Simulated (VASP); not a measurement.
# SH2 in VASP: single point with PBE+D3(BJ)

Aim: the single point of SH2 with PBE+D3(BJ).

Everything below comes from runs of VASP 6.6.1. Logs are shortened: lines on timing, memory, paths and dates and some standing lists are left out, and cuts for length are marked.

## Step 1: The cell of the first run

The cell holds a molecule in a box, 3 atoms: a = 14.000 Å, b = 14.500 Å, c = 15.000 Å, α = 90.00°, β = 90.00°, γ = 90.00°.

## Step 2: Single point, PBE+D3(BJ)

INCAR

```
  ALGO = Normal
  EDIFF = 1E-6
  ENCUT = 1000
  GGA = PE
  GGA_COMPAT = F
  ISIF = 2
  ISMEAR = 0
  ISYM = 0
  IVDW = 12
  LASPH = T
  LCHARG = T
  LELF = T
  LREAL = F
  LVHAR = T
  LWAVE = F
  NBANDS = 11
  NELM = 120
  NELMDL = -8
  PREC = Accurate
  SIGMA = 0.005
```

KPOINTS

```
k-points
0
Gamma
  1 1 1
```

POSCAR

```
H2S
1.0
   14.0000000000      0.0000000000      0.0000000000
    0.0000000000     14.5000000000      0.0000000000
    0.0000000000      0.0000000000     15.0000000000
S H
1 2
Direct
    0.4980875987      0.5332577968      0.5003011446
    0.4309166105      0.4663196452      0.4991803976
    0.5692062480      0.4702263638      0.5008271765
```

Potentials or basis: VASP PAW PBE potentials, release 64 (S, H_h).

Launch:

```bash
$ cat potpaw_PBE.64/S/POTCAR potpaw_PBE.64/H_h/POTCAR > POTCAR
$ mpirun -np 1 vasp_gam > vasp.out
```

OUTCAR:

```text
EDIFF = 1E-6
   ENCUT = 1000
   GGA = PE
   ISIF = 2
   ISMEAR = 0
   ISYM = 0
   IVDW = 12
   LASPH = T
   LREAL = F
   NELM = 120
   NELMDL = -8
   PREC = Accurate
 IVDW          = 12

 ion  position               nearest neighbor table
   1  0.498  0.533  0.500-   2 1.35   3 1.35
   2  0.431  0.466  0.499-   1 1.35
   3  0.569  0.470  0.501-   1 1.35

IMPORTANT INFORMATION: All symmetrisations will be switched off!
NOSYMM: (Re-)initialisation of all symmetry stuff for point group C_1.

----------------------------------------------------------------------------------------

                                     Primitive cell

  volume of cell :    3045.0000

  direct lattice vectors                    reciprocal lattice vectors
    14.000000000  0.000000000  0.000000000     0.071428571  0.000000000  0.000000000
     0.000000000 14.500000000  0.000000000     0.000000000  0.068965517  0.000000000
     0.000000000  0.000000000 15.000000000     0.000000000  0.000000000  0.066666667

  length of vectors
    14.000000000 14.500000000 15.000000000     0.071428571  0.068965517  0.066666667

  position of ions in fractional coordinates (direct lattice)
     0.498087599  0.533257797  0.500301145
     0.430916610  0.466319645  0.499180398
     0.569206248  0.470226364  0.500827177

  ion indices of the primitive-cell ions
   primitive index   ion index
                 1           1
                 2           2
                 3           3

----------------------------------------------------------------------------------------

 KPOINTS: k-points

Automatic generation of k-mesh.
 Grid dimensions read from file:
 generate k-points for:    1    1    1

 Generating k-lattice:

  Cartesian coordinates                     Fractional coordinates (reciprocal lattice)
     0.071428571  0.000000000  0.000000000     1.000000000  0.000000000  0.000000000
     0.000000000  0.068965517  0.000000000     0.000000000  1.000000000  0.000000000
     0.000000000  0.000000000  0.066666667     0.000000000  0.000000000  1.000000000

  Length of vectors
     0.071428571  0.068965517  0.066666667

  Shift w.r.t. Gamma in fractional coordinates (k-lattice)
     0.000000000  0.000000000  0.000000000

 Subroutine IBZKPT returns following result:
 ===========================================

 Found      1 irreducible k-points:

 Following reciprocal coordinates:
            Coordinates               Weight
  0.000000  0.000000  0.000000      1.000000
   k-points           NKPTS =      1   k-points in BZ     NKDIM =      1   number of bands    NBANDS=     11
   number of dos      NEDOS =    301   number of ions     NIONS =      3
   total plane-waves  NPLWV = ******
   dimension x,y,z NGX =   144 NGY =  150 NGZ =  160
   dimension x,y,z NGXF=   288 NGYF=  300 NGZF=  320
   ions per type =               1   2
   NGX,Y,Z   is equivalent  to a cutoff of  17.10, 17.20, 17.73 a.u.
   NGXF,Y,Z  is equivalent  to a cutoff of  34.20, 34.40, 35.47 a.u.
 SYSTEM =  unknown system
   PREC   = accura    normal or accurate (medium, high low for compatibility)
   ISTART =      0    job   : 0-new  1-cont  2-samecut
   ICHARG =      2    charge: 1-file 2-atom 10-const
   ISPIN  =      1    spin polarized calculation?
   LNONCOLLINEAR =      F non collinear calculations
   LSORBIT =      F    spin-orbit coupling
   LASPH  =      T    aspherical Exc in radial PAW
   ENCUT  = 1000.0 eV  73.50 Ry    8.57 a.u.  36.10 37.39 38.68*2*pi/ulx,y,z
   NELM   =    120;   NELMIN=  2; NELMDL= -8     # of ELM steps
   EDIFF  = 0.1E-05   stopping-criterion for ELM
   LREAL  =      F    real-space projection
   EDIFFG = 0.1E-04   stopping-criterion for IOM
   NSW    =      0    number of steps for IOM
   IBRION =     -1    ionic relax: 0-MD 1-quasi-New 2-CG
   NFREE  =      0    steps in history (QN), initial steepest desc. (CG)
   ISIF   =      2    stress and relaxation
   ISYM   =      0    0-nonsym 1-usesym 2-fastsym
   POTIM  = 0.5000    time-step for ionic-motion
   TEBEG  =    0.0;   TEEND  =   0.0 temperature during run
   PSTRESS=    0.0 pullay stress
   NELECT =       8.0000    total number of electrons
   NUPDOWN=      -1.0000    fix difference up-down
   EMIN   =  10.00;   EMAX   =-10.00  energy-range for DOS
   EFERMI =   0.00;   METHOD = LEGACY
   ISMEAR =     0;   SIGMA  =   0.01  broadening in eV -4-tet -1-fermi 0-gaus
   EFERMI_NEDOS =   21; number of points for ismear=-14 and -15
   IALGO  =     38    algorithm
   IMIX   =      4    mixing-type and parameters
     AMIX     =   0.40;   BMIX     =  1.00
     AMIX_MAG =   1.60;   BMIX_MAG =  1.00
  volume/ion in A,a.u.               =    1015.00      6849.56
  Fermi-wavevector in a.u.,A,eV,Ry     =   0.225896  0.426882  0.694293  0.051029
  Thomas-Fermi vector in A             =   1.013464
   LORBIT       =      0    0 simple, 1 ext, 2 COOP (PROOUT), +10 PAW based schemes
   GGA     = PE    functional components
   LHFCALC =     F    Hartree Fock is set to
   AEXX    =    0.0000 exact exchange contribution
   IVDW    =    12    specifies the selected vdW correction
   LEPSILON=     F    determine dielectric tensor
   LRPA    =     F    only Hartree local field effects (RPA)
 non-spin polarized calculation
 Gauss-broadening in eV      SIGMA  =   0.01
  energy-cutoff  :     1000.00
  volume of cell :     3045.00
 maximum number of plane-waves:    109278
   NGX = 73   NGY = 75   NGZ = 77

 number of electron       8.0000000 magnetization

 Free energy of the ion-electron system (eV)
  ---------------------------------------------------
  ext. energy  EPLUGINS =         0.00000000
  ---------------------------------------------------
  free energy    TOTEN  =       -11.21204354 eV

  energy without entropy =      -11.21204354  energy(sigma->0) =      -11.21204354

 E-fermi :  -6.1916     XC(G=0):  -0.2912

 val. band max:       -6.2225354199   @ k =   0.0000   0.0000   0.0000
 cond. band min:      -0.8369036818   @ k =   0.0000   0.0000   0.0000
 fundamental gap:      5.3856317382
 Fermi energy:        -6.1916205851

 k-point     1 :       0.0000    0.0000    0.0000
  band No.  band energies     occupation
      1     -18.4336      2.00000
      2     -10.8468      2.00000
      3      -9.0449      2.00000
      4      -6.2225      2.00000
      5      -0.8369      0.00000
      6      -0.6087      0.00000
      7       0.1705      0.00000
      8       0.4921      0.00000
      9       0.5160      0.00000
     10       0.5184      0.00000
     11       0.6597      0.00000

------------------------ aborting loop because EDIFF is reached ----------------------------------------

 Edisp (eV)   -0.02187

 E8    (eV) :    -0.0065

  FORCE on cell =-STRESS in cart. coord.  units (eV):
  Direction    XX          YY          ZZ          XY          YZ          ZX
  --------------------------------------------------------------------------------------
  -------------------------------------------------------------------------------------
  Total      -0.11876    -0.12495    -0.01144     0.00029    -0.00056    -0.00134
  in kB      -0.06249    -0.06575    -0.00602     0.00015    -0.00029    -0.00071
  external pressure =       -0.04 kB  Pullay stress =        0.00 kB

 VOLUME and BASIS-vectors are now :
 -----------------------------------------------------------------------------
  energy-cutoff  :     1000.00
  volume of cell :     3045.00
      direct lattice vectors                 reciprocal lattice vectors
    14.000000000  0.000000000  0.000000000     0.071428571  0.000000000  0.000000000
     0.000000000 14.500000000  0.000000000     0.000000000  0.068965517  0.000000000
     0.000000000  0.000000000 15.000000000     0.000000000  0.000000000  0.066666667

 POSITION                                       TOTAL-FORCE (eV/Angst)
 -----------------------------------------------------------------------------------
      6.97323      7.73224      7.50452         0.003628     -0.118326     -0.000576
      6.03283      6.76163      7.48771         0.053527      0.060683      0.000986
      7.96889      6.81828      7.51241        -0.057155      0.057643     -0.000410
 -----------------------------------------------------------------------------------
    total drift:                                0.000002      0.000001     -0.000028

  FREE ENERGIE OF THE ION-ELECTRON SYSTEM (eV)
  ---------------------------------------------------
  free  energy   TOTEN  =       -11.2339095426 eV

  energy  without entropy=      -11.2339095426  energy(sigma->0) =      -11.23390954
```

Run time: 11 min. Hardware: 1 thread of Intel Xeon Platinum 8259CL at 2.50GHz (Skylake/Cascade Lake), shared host; peak memory 4.4 GiB.

What came out:

| Item | Value |
| --- | --- |
| Free energy | -11.2339 eV |
| Largest force | 0.118 eV/Å |
| Gap between the frontier levels | 5.39 eV |
| Dispersion energy per atom | -0.007 eV |

Forces on the atoms (eV/Å):
```
S    0.004 -0.118 -0.001
H    0.054  0.061  0.001
H   -0.057  0.058  0.000
```
